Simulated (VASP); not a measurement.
# PtSe2 in VASP: further runs, part 2 of 3

VASP 6.6.1. Earlier steps stand in the parts before.

## 4. Single point, PBE+D3(BJ)

This run uses another cell than the first one.

INCAR

```
  PREC = Accurate
  ENCUT = 400
  EDIFF = 1E-6
  ISMEAR = 0
  SIGMA = 0.1
  LREAL = F
  LASPH = T
  NELM = 120
  ALGO = Normal
  ISIF = 2
  LWAVE = F
  LCHARG = F
  LDIPOL = T
  IDIPOL = 3
  DIPOL = 0.5 0.5 0.500
  GGA = PE
  IVDW = 12
  NBANDS = 18
  GGA_COMPAT = F
  NELMDL = -8
```

KPOINTS

```
Automatic mesh
0
Gamma
  15 15 1
```

POSCAR

```
PtSe2
1.0
    3.5180000000      0.0000000000      0.0000000000
   -1.7590000000      3.0466773705      0.0000000000
    0.0000000000      0.0000000000     32.0000000000
Pt Se
1 2
Direct
    0.0000000000      0.0000000000      0.5000000000
    0.3333333333      0.6666666667      0.5462812500
    0.3333333333      0.6666666667      0.4537187500
```

Potentials or basis: VASP PAW PBE potentials, release 64 (Pt, Se).

On the command line:

```
$ cat potpaw_PBE.64/Pt/POTCAR potpaw_PBE.64/Se/POTCAR > POTCAR
$ mpirun -np 1 vasp_std > vasp.out
```

OUTCAR:

```text
PREC = Accurate
   ENCUT = 400
   EDIFF = 1E-6
   ISMEAR = 0
   LREAL = F
   LASPH = T
   NELM = 120
   ISIF = 2
   GGA = PE
   IVDW = 12
   NELMDL = -8
 IVDW          = 12

 ion  position               nearest neighbor table
   1  0.000  0.000  0.500-   2 2.51   3 2.51   2 2.51   3 2.51   2 2.51   3 2.51
   2  0.333  0.667  0.546-   1 2.51   1 2.51   1 2.51
   3  0.333  0.667  0.454-   1 2.51   1 2.51   1 2.51

  LATTYP: Found a hexagonal cell.
 ALAT       =     3.5180000000
 C/A-ratio  =     9.0960773167

  Lattice vectors:

 A1 = (   3.5180000000,   0.0000000000,   0.0000000000)
 A2 = (  -1.7590000000,   3.0466773705,   0.0000000000)
 A3 = (   0.0000000000,   0.0000000000,  32.0000000000)

Analysis of symmetry for initial positions (statically):
=====================================================================
 Subroutine PRICEL returns:
 Original cell was already a primitive cell.

 Routine SETGRP: Setting up the symmetry group for a
 hexagonal supercell.

 Subroutine GETGRP returns: Found 12 space group operations
 (whereof 12 operations were pure point group operations)
 out of a pool of 24 trial point group operations.

The static configuration has the point symmetry D_3h.

Analysis of symmetry for dynamics (positions and initial velocities):
=====================================================================
 Subroutine PRICEL returns:
 Original cell was already a primitive cell.

 Routine SETGRP: Setting up the symmetry group for a
 hexagonal supercell.

 Subroutine GETGRP returns: Found 12 space group operations
 (whereof 12 operations were pure point group operations)
 out of a pool of 24 trial point group operations.

The dynamic configuration has the point symmetry D_3h.

 Subroutine INISYM returns: Found 12 space group operations
 (whereof 12 operations are pure point group operations),
 and found     1 'primitive' translations

----------------------------------------------------------------------------------------

                                     Primitive cell

  volume of cell :     342.9828

  direct lattice vectors                    reciprocal lattice vectors
     3.518000000  0.000000000  0.000000000     0.284252416  0.164113209  0.000000000
    -1.759000000  3.046677370  0.000000000     0.000000000  0.328226418  0.000000000
     0.000000000  0.000000000 32.000000000     0.000000000  0.000000000  0.031250000

  length of vectors
     3.518000000  3.518000000 32.000000000     0.328226418  0.328226418  0.031250000

  position of ions in fractional coordinates (direct lattice)
     0.000000000  0.000000000  0.500000000
     0.333333333  0.666666667  0.546281250
     0.333333333  0.666666667  0.453718750

  ion indices of the primitive-cell ions
   primitive index   ion index
                 1           1
                 2           2
                 3           3

----------------------------------------------------------------------------------------

 KPOINTS: Automatic mesh

Automatic generation of k-mesh.
[... 25 lines left out ...]
  0.133333 -0.000000  0.000000      6.000000
  0.200000  0.000000  0.000000      6.000000
  0.266667 -0.000000  0.000000      6.000000
  0.333333 -0.000000  0.000000      6.000000
[... 16 lines left out ...]
  0.333333  0.200000  0.000000     12.000000
  0.400000  0.200000  0.000000      6.000000
 [... further k-points ...]
   k-points           NKPTS =     27   k-points in BZ     NKDIM =     27   number of bands    NBANDS=     18
   number of dos      NEDOS =    301   number of ions     NIONS =      3
   total plane-waves  NPLWV = 120960
   dimension x,y,z NGX =    24 NGY =   24 NGZ =  210
   dimension x,y,z NGXF=    48 NGYF=   48 NGZF=  420
   ions per type =               1   2
   NGX,Y,Z   is equivalent  to a cutoff of  11.34, 11.34, 10.91 a.u.
   NGXF,Y,Z  is equivalent  to a cutoff of  22.68, 22.68, 21.82 a.u.
 SYSTEM =  unknown system
   PREC   = accura    normal or accurate (medium, high low for compatibility)
   ISTART =      0    job   : 0-new  1-cont  2-samecut
   ICHARG =      2    charge: 1-file 2-atom 10-const
   ISPIN  =      1    spin polarized calculation?
   LNONCOLLINEAR =      F non collinear calculations
   LSORBIT =      F    spin-orbit coupling
   LASPH  =      T    aspherical Exc in radial PAW
   ENCUT  =  400.0 eV  29.40 Ry    5.42 a.u.   5.74  5.74 52.18*2*pi/ulx,y,z
   NELM   =    120;   NELMIN=  2; NELMDL= -8     # of ELM steps
   EDIFF  = 0.1E-05   stopping-criterion for ELM
   LREAL  =      F    real-space projection
   EDIFFG = 0.1E-04   stopping-criterion for IOM
   NSW    =      0    number of steps for IOM
   IBRION =     -1    ionic relax: 0-MD 1-quasi-New 2-CG
   NFREE  =      0    steps in history (QN), initial steepest desc. (CG)
   ISIF   =      2    stress and relaxation
   ISYM   =      2    0-nonsym 1-usesym 2-fastsym
   POTIM  = 0.5000    time-step for ionic-motion
   TEBEG  =    0.0;   TEEND  =   0.0 temperature during run
   PSTRESS=    0.0 pullay stress
   NELECT =      22.0000    total number of electrons
   NUPDOWN=      -1.0000    fix difference up-down
   EMIN   =  10.00;   EMAX   =-10.00  energy-range for DOS
   EFERMI =   0.00;   METHOD = LEGACY
   ISMEAR =     0;   SIGMA  =   0.10  broadening in eV -4-tet -1-fermi 0-gaus
   EFERMI_NEDOS =   21; number of points for ismear=-14 and -15
   IALGO  =     38    algorithm
   IMIX   =      4    mixing-type and parameters
     AMIX     =   0.40;   BMIX     =  1.00
     AMIX_MAG =   1.60;   BMIX_MAG =  1.00
  volume/ion in A,a.u.               =     114.33       771.52
  Fermi-wavevector in a.u.,A,eV,Ry     =   0.655327  1.238389  5.843076  0.429454
  Thomas-Fermi vector in A             =   1.726168
   LORBIT       =      0    0 simple, 1 ext, 2 COOP (PROOUT), +10 PAW based schemes
   GGA     = PE    functional components
   LHFCALC =     F    Hartree Fock is set to
   AEXX    =    0.0000 exact exchange contribution
   IVDW    =    12    specifies the selected vdW correction
   LEPSILON=     F    determine dielectric tensor
   LRPA    =     F    only Hartree local field effects (RPA)
 non-spin polarized calculation
 Gauss-broadening in eV      SIGMA  =   0.10
  energy-cutoff  :      400.00
  volume of cell :      342.98
 maximum number of plane-waves:      6270
 NGX is ok and might be reduce to    24
   NGX = 11   NGY = 11   NGZ =105

 dipolmoment           0.000000      0.000000      0.000000 electrons x Angstroem

 number of electron      21.9999999 magnetization

 dipolmoment           0.000000      0.000000     -0.000000 electrons x Angstroem

 Free energy of the ion-electron system (eV)
  ---------------------------------------------------
  ext. energy  EPLUGINS =         0.00000000
  ---------------------------------------------------
  free energy    TOTEN  =       -12.84789960 eV

  energy without entropy =      -12.84139082  energy(sigma->0) =      -12.84464521

 E-fermi :  -2.6775     XC(G=0):  -2.3206

 val. band max:       -2.8307089775   @ k =   0.2000   0.1333   0.0000
 cond. band min:      -2.6667748518   @ k =   0.2000   0.2000   0.0000
 fundamental gap:      0.1639341257
 Fermi energy:        -2.6774685269

 k-point     1 :       0.0000    0.0000    0.0000
  band No.  band energies     occupation
      1     -18.1772      2.00000
      2     -16.4970      2.00000
      3      -9.4891      2.00000
      4      -7.8616      2.00000
      5      -7.8616      2.00000
      6      -7.2483      2.00000
[... 481 lines left out ...]
      5      -8.1210      2.00000
      6      -7.2010      2.00000
[... 10 lines left out ...]
     17       4.7717      0.00000
     18       5.4095      0.00000

 [... further k-points ...]

------------------------ aborting loop because EDIFF is reached ----------------------------------------

 vacuum level on the upper side and lower side of the slab       (xc-potential included)        -0.116        -0.116

 Edisp (eV)   -0.96621

 E8    (eV) :    -0.4420

  FORCE on cell =-STRESS in cart. coord.  units (eV):
  Direction    XX          YY          ZZ          XY          YZ          ZX
  --------------------------------------------------------------------------------------
  -------------------------------------------------------------------------------------
  Total       2.01354     2.01354     1.96691     0.00000     0.00000     0.00000
  in kB       9.40588     9.40588     9.18804     0.00000     0.00000     0.00000
  external pressure =        9.33 kB  Pullay stress =        0.00 kB

 VOLUME and BASIS-vectors are now :
 -----------------------------------------------------------------------------
  energy-cutoff  :      400.00
  volume of cell :      342.98
      direct lattice vectors                 reciprocal lattice vectors
     3.518000000  0.000000000  0.000000000     0.284252416  0.164113209  0.000000000
    -1.759000000  3.046677370  0.000000000     0.000000000  0.328226418  0.000000000
     0.000000000  0.000000000 32.000000000     0.000000000  0.000000000  0.031250000

 POSITION                                       TOTAL-FORCE (eV/Angst)
 -----------------------------------------------------------------------------------
      0.00000      0.00000     16.00000        -0.000000      0.000000      0.000000
     -0.00000      2.03112     17.48100         0.000000     -0.000000      0.674031
     -0.00000      2.03112     14.51900         0.000000     -0.000000     -0.674031
 -----------------------------------------------------------------------------------
    total drift:                                0.000000     -0.000000     -0.000000

  FREE ENERGIE OF THE ION-ELECTRON SYSTEM (eV)
  ---------------------------------------------------
  free  energy   TOTEN  =       -13.8141108935 eV

  energy  without entropy=      -13.8076021116  energy(sigma->0) =      -13.81085650

 vacuum level on the upper side and lower side of the slab         1.915         1.915
```

OSZICAR:

```text
N       E                     dE             d eps       ncg     rms          rms(c)
DAV:   1     0.161759904767E+03    0.16176E+03   -0.60339E+03   972   0.701E+02
DAV:   2     0.480028674102E+01   -0.15696E+03   -0.14816E+03  1562   0.145E+02
[... 16 lines left out ...]
DAV:  19    -0.128478823550E+02   -0.86128E-05   -0.88053E-07  1008   0.594E-03    0.280E-03
DAV:  20    -0.128478888248E+02   -0.64698E-05   -0.25313E-07   952   0.237E-03    0.757E-04
DAV:  21    -0.128478956281E+02   -0.68033E-05   -0.48615E-07   850   0.150E-03    0.856E-04
DAV:  22    -0.128478977249E+02   -0.20968E-05   -0.73044E-08  1042   0.122E-03    0.159E-04
DAV:  23    -0.128478991258E+02   -0.14008E-05   -0.31781E-08  1014   0.516E-04    0.200E-04
DAV:  24    -0.128478995980E+02   -0.47225E-06   -0.85709E-09  1054   0.434E-04
   1 F= -.13814111E+02 E0= -.13810857E+02  d E =-.650878E-02
```

It took 3.7 min on 1 thread of Intel Xeon 8481C, shared host; peak memory 0.4 GiB.

What came out:

| Item | Value |
| --- | --- |
| Free energy | -13.8141 eV |
| Largest force | 0.674 eV/Å |
| Band gap on the k mesh | zero (bands 11 and 12 overlap by 1.03 eV) |
| Dispersion energy per atom | -0.322 eV |

Forces in eV/Å, atoms in the order of the input:
```
Pt   0.000  0.000  0.000
Se   0.000  0.000  0.674
Se   0.000  0.000 -0.674
```

Levels at points of the mesh, in eV from the Fermi level:
```tsv
k point	band 8	band 9	band 10	band 11	band 12	band 13	band 14	band 15
(0.00, 0.00, 0.00)	-2.78	-1.88	0.69	0.69	0.95	0.95	2.91	4.24
```

Caveat: spin-orbit coupling is left out, which moves the levels of the heavy elements.

## 5. Single point, PBE+D3(BJ)

This run uses another cell than the first one.

INCAR

```
SYSTEM = PtSe2
ALGO = Normal ; DIPOL = 0.5 0.5 0.500
EDIFF = 1E-6 ; ENCUT = 400
GGA = PE ; GGA_COMPAT = .False.
IDIPOL = 3 ; ISIF = 2
ISMEAR = 0 ; IVDW = 12
LASPH = .True. ; LCHARG = .False.
LDIPOL = .True. ; LREAL = .False.
LWAVE = .False. ; NBANDS = 18
NELM = 120 ; NELMDL = -8
PREC = Accurate ; SIGMA = 0.1
```

KPOINTS

```
k-points
0
Gamma
  15 15 1
  0 0 0
```

POSCAR

```
PtSe2
1.0
    3.5180000000      0.0000000000      0.0000000000
   -1.7590000000      3.0466773705      0.0000000000
    0.0000000000      0.0000000000     32.0000000000
Pt Se
1 2
Direct
    0.0000000000      0.0000000000      0.5000000000
    0.3333333333      0.6666666667      0.5454687500
    0.3333333333      0.6666666667      0.4545312500
```

On the command line:

```
$ cat potpaw_PBE.64/Pt/POTCAR potpaw_PBE.64/Se/POTCAR > POTCAR
$ mpirun -np 1 vasp_std > vasp.out
```

Wall time 4.6 min (1 thread of Intel Xeon 8481C, shared host); peak memory 0.41 GiB.

Results (log left out):

| Quantity | Value |
| --- | --- |
| Free energy | -13.7700 eV |
| Largest force | 1.027 eV/Å |
| Band gap on the k mesh | zero (bands 11 and 12 overlap by 1.01 eV) |
| Dispersion energy per atom | -0.324 eV |

Forces in eV/Å, atoms in the order of the input:
```
Pt   0.000  0.000  0.000
Se   0.000  0.000  1.027
Se   0.000  0.000 -1.027
```

Levels at points of the mesh, in eV from the Fermi level:
| k point | band 8 | band 9 | band 10 | band 11 | band 12 | band 13 | band 14 | band 15 |
| --- | --- | --- | --- | --- | --- | --- | --- | --- |
| (0.00, 0.00, 0.00) | -2.78 | -1.82 | 0.67 | 0.67 | 0.95 | 0.95 | 2.86 | 4.21 |

Caveat: spin-orbit coupling is left out, which moves the levels of the heavy elements.

(Continued in part 3 of 3.)

The gap in the log of VASP goes by the Fermi energy; the results here count the filled bands.